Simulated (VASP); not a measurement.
Wanted: the native input for a VASP 6.6.1 run.

```
Task                               : single point
Functional                         : HSE06
Potentials or basis                : VASP PAW PBE potentials, release 64 (In_d, Sb)
Cutoff                             : 520 eV
k mesh                             : 4 × 4 × 4
Occupations                        : fermi-dirac, width 0.02 eV
Spin                               : no spin polarisation
Dipole correction                  : no
Grid for exact exchange (PRECFOCK) : Normal
Further INCAR settings             : ALGO = Normal; EDIFF = 1e-06; NBANDS = 16
Share of exact exchange            : 0.25
Screening parameter                : 0.2079 1/Å
```

Crystal: InSb.

```xyz
2
Lattice="-0.0875 3.1921 3.1921 3.1921 -0.0875 3.1921 3.1921 3.1921 -0.0875" Properties=species:S:1:pos:R:3 pbc="T T T"
In   -0.0162   -0.0162   -0.0162
Sb    1.5903    1.5903    1.5903
```

This cell differs from its parent crystal: strain along [111] -4.0%.

These files were run (other wordings do the same):

POSCAR

```
InSb
1.0
   -0.0874536802      3.1920593279      3.1920593279
    3.1920593279     -0.0874536802      3.1920593279
    3.1920593279      3.1920593279     -0.0874536802
In Sb
1 1
Direct
   -0.0025659732     -0.0025659732     -0.0025659732
    0.2525659732      0.2525659732      0.2525659732
```

INCAR.step1

```
SYSTEM = InSb
ALGO = Normal
EDIFF = 1E-5
ENCUT = 520
GGA = PE
ISIF = 2
ISMEAR = -1
LASPH = .TRUE.
LCHARG = .FALSE.
LREAL = .FALSE.
LWAVE = .TRUE.
NBANDS = 16
NELM = 80
PREC = Accurate
SIGMA = 0.02
```

INCAR.step2

```
SYSTEM = InSb
ALGO = Normal
EDIFF = 1E-6
ENCUT = 520
GGA = PE
HFSCREEN = 0.2079
ISIF = 2
ISMEAR = -1
ISTART = 1
LASPH = .TRUE.
LCHARG = .FALSE.
LHFCALC = .TRUE.
LREAL = .FALSE.
LWAVE = .FALSE.
NBANDS = 16
NELM = 80
PREC = Accurate
PRECFOCK = Normal
SIGMA = 0.02
```

KPOINTS

```
k-points
0
G
  4 4 4
  0 0 0
```

Potentials or basis: VASP PAW PBE potentials, release 64 (In_d, Sb).

Launch:

```bash
$ cat potpaw_PBE.64/In_d/POTCAR potpaw_PBE.64/Sb/POTCAR > POTCAR
$ cp INCAR.step1 INCAR
$ mpirun -np 1 vasp_std > vasp.out
$ cp INCAR.step2 INCAR
$ mpirun -np 1 vasp_std > vasp.out
```

It gave:

| Property | Result |
| --- | --- |
| Pressure | 1.4 GPa |
| Largest force | 0.031 eV/Å |
| Band gap on the k mesh | 0.41 eV |

Caveat: the cell differs from its parent crystal (strain along [111] -4.0%); the PAW data sets were made with another functional, which shifts forces and pressure a little; spin-orbit coupling is left out, which moves the levels of the heavy elements.

It took 23 min on 1 thread of AMD EPYC 7R43 64-Core Processor (Zen 3) (shared host), peak memory 0.29 GiB.
